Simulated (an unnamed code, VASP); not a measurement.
**ZrAl3N4: VASP beside the unnamed code**

File INCAR:

```
SYSTEM = ZrAl3N4
ALGO = Normal ; EDIFF = 1E-7
EDIFFG = -0.04 ; ENCUT = 600
GGA = PE ; IBRION = 2
ISIF = 3 ; ISMEAR = 0
LASPH = .True. ; LCHARG = .False.
LREAL = .False. ; LWAVE = .False.
NELM = 100 ; NSW = 90
PREC = Accurate ; SIGMA = 0.1
```

File KPOINTS:

```
k-points
0
Gamma
  4 4 6
  0 0 0
```

File POSCAR:

```
ZrAl3N4
1.0
    3.3349784600     -4.7163717700      0.0000000000
    3.3349784600      4.7163717700      0.0000000000
    0.0000000000      0.0000000000      3.3349784600
Zr Al N
1 3 4
Direct
    0.0000000000      0.0000000000      0.5000000000
    0.0000000000      0.5000000000      0.0000000000
    0.5000000000      0.5000000000      0.5000000000
    0.5000000000      0.0000000000      0.0000000000
    0.2500000000      0.2500000000      0.0000000000
    0.2500000000      0.7500000000      0.5000000000
    0.7500000000      0.2500000000      0.5000000000
    0.7500000000      0.7500000000      0.0000000000
```

Input for the unnamed code:

```yaml
crystal:
  lattice:
    - [3.33497846, -4.71637177, 0.0]
    - [3.33497846, 4.71637177, 0.0]
    - [0.0, 0.0, 3.33497846]
  atoms:
    - { symbol: Zr, position: [0.0, 0.0, 0.5] }
    - { symbol: Al, position: [0.0, 0.5, 0.0] }
    - { symbol: Al, position: [0.5, 0.5, 0.5] }
    - { symbol: Al, position: [0.5, 0.0, 0.0] }
    - { symbol: "N", position: [0.25, 0.25, 0.0] }
    - { symbol: "N", position: [0.25, 0.75, 0.5] }
    - { symbol: "N", position: [0.75, 0.25, 0.5] }
    - { symbol: "N", position: [0.75, 0.75, 0.0] }
basis:
  ecutwfc: 420
kpoints:
  mp_grid: { grid: [4, 4, 6] }
hamiltonian:
  xc: pbe
scf:
  occupations: { method: gaussian, width: 0.1 }
  lower_state_search: "off"
output:
  forces: true
  stress: true
  eigenvalues: true
relax:
  adjacent_minimum: "off"
  f_tol: 0.04
  max_steps: 70
  cell: { stress_tol: 0.4 }
```

Alike in both runs: task relaxation of cell and atoms; functional PBE; k mesh 4 × 4 × 6; occupations gaussian, width 0.1 eV; no spin polarisation.

|  | VASP | unnamed code |
| --- | --- | --- |
| version | VASP 6.6.1 | unnamed code |
| potentials or method | VASP PAW PBE potentials, release 64 (Zr_sv, Al, N), cutoff 600 eV | scalar-relativistic, plane waves, PAW |
| valence electrons in the cell | 41 | 41 |

```csv
,VASP,unnamed code,unnamed code less VASP
"gap on the k mesh at the Fermi level, each at its own relaxed structure (eV)",none,none,-
relaxed volume (Å³/atom),9.56,9.57,+0.006
relaxed cell length with the largest relative difference (Å),5.214,5.216,+0.0019
```

A gap of «none» marks a metal or a gap that the smearing closes.

Noted on VASP's run: the volume moved by over 15 %.

Time and hardware:

- unnamed code: 88 s of wall time on 1 thread of an Intel Xeon at 2.5 GHz (Skylake/Cascade Lake), started by `dft run input.yaml --threads 1 --pin off --max-ram 2560MiB --backend cpu --events-out ev --progress --plain --runs-dir out`.

Each run was timed once on a host shared with other jobs, which can slow it. The unnamed code's time covers its whole relaxation, of 9 steps. The unnamed code was a development build. These times show the scale of the cost.
